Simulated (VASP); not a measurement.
NdTl2P3:

```xyz
6
Lattice="4.5745 0.0000 0.0000 -2.2872 3.9616 0.0000 0.0000 0.0000 9.1298" Properties=species:S:1:pos:R:3 pbc="T T T"
Nd    0.0000    0.0000    0.0000
Tl    0.0000    0.0000    5.8900
Tl    0.0000    0.0000    3.2398
P     2.8718    0.0000    4.5649
P    -1.4359    2.4871    4.5649
P     0.8513    1.4746    4.5649
```

The cell was generated, and may not be a known phase.

| Item | Value |
| --- | --- |
| Program | VASP 6.6.1 |
| Task | relaxation of cell and atoms |
| Functional | PBE |
| Potentials or basis | VASP PAW PBE potentials, release 64 (Nd_3, Tl_d, P), 4f in core |
| Cutoff | 500 eV |
| k mesh | 4 × 4 × 2 |
| Occupations | gaussian, width 0.2 eV |
| Spin | no spin polarisation |

At the start: pressure 37.9 GPa; volume 27.58 Å³/atom.

How do energy, volume and symmetry change on relaxing?

Over 22 steps the energy falls by 1878.4 meV/atom and the volume is 30.70 Å³/atom (+11.3 %); space group P-62m (No. 189, to 0.1 Å) before and after.

The path:
| step | energy change (eV) | largest force (eV/Å) | pressure (GPa) | volume (Å³) |
| --- | --- | --- | --- | --- |
| 1 | 0.0000 | 17.7837 | 37.87 | 165.45 |
| 2 | -4.8519 | 0.8842 | -4.40 | 375.08 |
| 3 | -5.8404 | 1.0021 | -4.82 | 346.06 |
| 4 | -6.7918 | 1.0912 | -5.12 | 320.76 |
| 5 | -10.1346 | 0.5996 | -3.44 | 234.68 |
| 6 | -10.2912 | 1.4135 | 2.88 | 198.07 |
| 7 | -10.4869 | 0.2779 | -1.26 | 216.30 |
| 8 | -10.5062 | 0.3520 | -0.39 | 211.33 |
| 9 | -10.5058 | 0.2942 | -0.58 | 212.32 |
| 10 | -10.6419 | 0.4545 | -0.42 | 209.72 |
| 11 | -10.9121 | 0.7820 | -0.04 | 200.94 |
| 12 | -10.0021 | 1.1582 | 6.00 | 179.66 |
| 13 | -10.9390 | 0.7517 | 0.22 | 198.74 |
| 14 | -11.0354 | 0.3977 | -0.42 | 198.98 |
| 15 | -11.0834 | 0.3002 | -1.14 | 199.23 |
| 16 | -11.1594 | 0.3434 | -0.12 | 190.38 |
| 17 | -11.1702 | 0.3899 | 0.51 | 185.84 |
| 18 | -11.2164 | 0.2856 | 0.23 | 185.17 |
| 19 | -11.2329 | 0.1776 | 0.11 | 184.52 |
| 20 | -11.2577 | 0.1820 | -0.07 | 184.62 |
| 21 | -11.2577 | 0.1893 | -0.07 | 184.62 |
| 22 | -11.2705 | 0.0222 | -0.02 | 184.23 |

Final structure:
```
Nd Tl P
1.0
     4.36147    0.00000    0.00000
    -2.18074    3.77715    0.00000
     0.00000    0.00000   11.18288
Nd Tl P
1 2 3
Cartesian
  -2.1807 3.7771 0.0000
  -2.1807 3.7771 8.0060
  -2.1807 3.7771 3.1768
  0.6352 3.7771 5.5914
  2.9535 2.4387 5.5914
  0.7727 1.3384 5.5914
```

Caveat: the k points lie up to 0.42 Å⁻¹ apart in the final cell, too coarse for converged energies and pressures of a metal; a cell axis changed by over 15 % at a fixed basis, so the end point is rough.

The PBE cell relaxation behind this (6 atoms in its input) took 17 min on one MPI rank of Intel Xeon Platinum 8488C (Sapphire Rapids). Launch command: `mpirun -np 1 vasp_std > vasp.out`. The host was shared with other jobs, which can slow a run.
